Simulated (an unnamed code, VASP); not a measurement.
# One calculation of Fe, two programs

```xyz
1
Lattice="-1.3239 1.3239 1.3814 1.3239 -1.3239 1.3814 1.3239 1.3239 -1.3814" Properties=species:S:1:pos:R:3 pbc="T T T"
Fe    0.0000    0.0000    0.0000
```

Change from the starting cell: strain -0.080 along x and y, -0.040 along z, atoms carried along.

Alike in both runs: task single point; functional PBEsol; k mesh 24 × 24 × 24; occupations gaussian, width 0.15 eV; collinear spin.

```csv
,VASP,unnamed code
version,VASP 6.6.1,unnamed code
potentials or method,"VASP PAW PBE potentials, release 64 (Fe)","scalar-relativistic, plane waves, PAW"
plane-wave cutoff (eV),520,420
valence electrons in the cell,8,16
```

```csv
,VASP,unnamed code,unnamed code less VASP
gap on the k mesh at the Fermi level (eV),none,none,-
pressure (GPa),32.2,32.5,+0.33
"traceless stress, the component that is largest in VASP (GPa)",-5.10,-5.03,+0.066
net moment per atom (μB),1.91,1.90,-0.010
size of the moment on the site where the two differ most (μB),1.88,1.91,+0.031
```

VASP's potentials were made for PBE, not for PBEsol. Site moments also hang on the region over which each program counts them. A gap of «none» marks a metal or a gap that the smearing closes. Both programs put the cell under a high pressure, so it lies far from rest at this level. VASP's potentials hold 8 valence electrons a cell and the unnamed code's 16, so a difference there can come from the potentials and not from the codes.

Run times:

- unnamed code: 25 s of wall time on 1 thread of an Arm Neoverse V2, started by `dft run input.yaml --threads 1 --pin off --max-ram 2560MiB --backend cpu --events-out ev --progress --plain --runs-dir out`.

Each run was timed once on a host shared with other jobs, which can slow it. A run may also have computed things that aren't shown. The unnamed code was a development build. These times show the scale of the cost.
